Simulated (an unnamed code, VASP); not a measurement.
## RbCl: VASP beside the unnamed code

INCAR

```
SYSTEM = RbCl
ALGO = Normal
EDIFF = 1E-6
ENCUT = 500
GGA = PE
GGA_COMPAT = .FALSE.
ISIF = 2
ISMEAR = -1
LASPH = .TRUE.
LCHARG = .TRUE.
LELF = .TRUE.
LREAL = .FALSE.
LVHAR = .TRUE.
LWAVE = .FALSE.
NBANDS = 15
NELM = 120
PREC = Accurate
SIGMA = 0.02
```

The input KPOINTS:

```
k-points
0
G
  7 7 7
  0 0 0
```

Contents of POSCAR:

```
RbCl
1.0
    0.0000000000      3.3276816722      3.3276816722
    3.3276816722      0.0000000000      3.3276816722
    3.3276816722      3.3276816722      0.0000000000
Rb Cl
1 1
Direct
    0.0000000000      0.0000000000      0.0000000000
    0.5000000000      0.5000000000      0.5000000000
```

Input for the unnamed code:

```yaml
crystal:
  lattice:
    - [0.0, 3.3276816722, 3.3276816722]
    - [3.3276816722, 0.0, 3.3276816722]
    - [3.3276816722, 3.3276816722, 0.0]
  atoms:
    - { symbol: Rb, position: [0.0, 0.0, 0.0] }
    - { symbol: Cl, position: [0.5, 0.5, 0.5] }
kpoints:
  mp_grid: { grid: [7, 7, 7] }
scf:
  occupations: { method: fermi_dirac, width: 0.02 }
hamiltonian:
  xc: pbe
  pseudopotentials: { kind: all_electron, lapw: { basis_error: 0.001 } }
output:
  forces: true
  stress: true
  eigenvalues: true
```

Change from the starting cell: volume scaled by 1.05.

Alike in both runs: task single point; functional PBE; k mesh 7 × 7 × 7; occupations fermi-dirac, width 0.02 eV; no spin polarisation.

|  | VASP | unnamed code |
| --- | --- | --- |
| version | VASP 6.6.1 | unnamed code |
| potentials or method | VASP PAW PBE potentials, release 64 (Rb_sv, Cl), cutoff 500 eV | all-electron LAPW, scalar-relativistic |

```tsv
	VASP	unnamed code	unnamed code less VASP
gap on the k mesh at the Fermi level (eV)	4.89	4.89	+0.002
pressure (GPa)	0.3	0.3	+0.01
```

The unnamed code ran all-electron here, and VASP with PAW potentials.

Cost of the runs:

- unnamed code: 3.8 s of wall time on 1 thread of an Intel Xeon Platinum 8259CL (Skylake/Cascade Lake), started by `dft run input.yaml --threads 1 --pin off --max-ram 2048MiB --backend cpu --events-out ev --progress --plain --runs-dir out`.

Each run was timed once on a shared host, so it is rough. A time includes anything else that the run computed. The unnamed code was a development build.
